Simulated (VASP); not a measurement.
Write the native input for VASP 6.6.1 that does the following.

```
Task                   : single point
Functional             : PBE
Potentials or basis    : VASP PAW PBE potentials, release 64 (Ti_sv, S)
Cutoff                 : 520 eV
k mesh                 : 9 × 4 × 1
Occupations            : gaussian, width 0.1 eV
Spin                   : no spin polarisation
Dipole correction      : yes
Further INCAR settings : ALGO = Normal; EDIFF = 1e-06; NBANDS = 68
```

The structure of Ti9S lies in POSCAR:

```
Ti9S
1.0
    2.8319727881      0.0000000000      0.0000000000
    0.0000000000      7.9316622551      0.0000000000
    0.0000000000      0.0000000000     19.9268841162
Ti S
9 1
Direct
    0.0000000000      0.5000000000      0.2007338416
    0.5000000000      0.1666666667      0.2007338416
    0.5000000000      0.8333333333      0.2007338416
    0.0000000000      0.0000000000      0.3122110455
    0.5000000000      0.6684928875      0.3108725352
    0.5000000000      0.3315071125      0.3108725352
    0.0000000000      0.5000000000      0.4177589340
    0.5000000000      0.1666364294      0.4228902054
    0.5000000000      0.8333635706      0.4228902054
    0.6666666667      0.9999697627      0.5173059413
```

The input as run:

INCAR

```
PREC = Accurate
ENCUT = 520
EDIFF = 1E-6
ISMEAR = 0
SIGMA = 0.1
LREAL = False
LASPH = True
NELM = 100
ALGO = Normal
ISIF = 2
LWAVE = False
LCHARG = False
LDIPOL = True
IDIPOL = 3
DIPOL = 0.5 0.5 0.332
GGA = PE
NBANDS = 68
```

KPOINTS

```
Automatic mesh
0
Gamma
  9 4 1
```

Potentials or basis: VASP PAW PBE potentials, release 64 (Ti_sv, S).

Launch:

```bash
$ cat potpaw_PBE.64/Ti_sv/POTCAR potpaw_PBE.64/S/POTCAR > POTCAR
$ mpirun -np 1 vasp_std > vasp.out
```

It gave:

- Largest force: 0.567 eV/Å
- Band gap on the k mesh: zero (bands 57 and 58 overlap by 0.26 eV)

Run time: 16 min on 1 thread of AMD EPYC 9R45 96-Core Processor (Zen 5), on a shared host, peak memory 0.69 GiB.
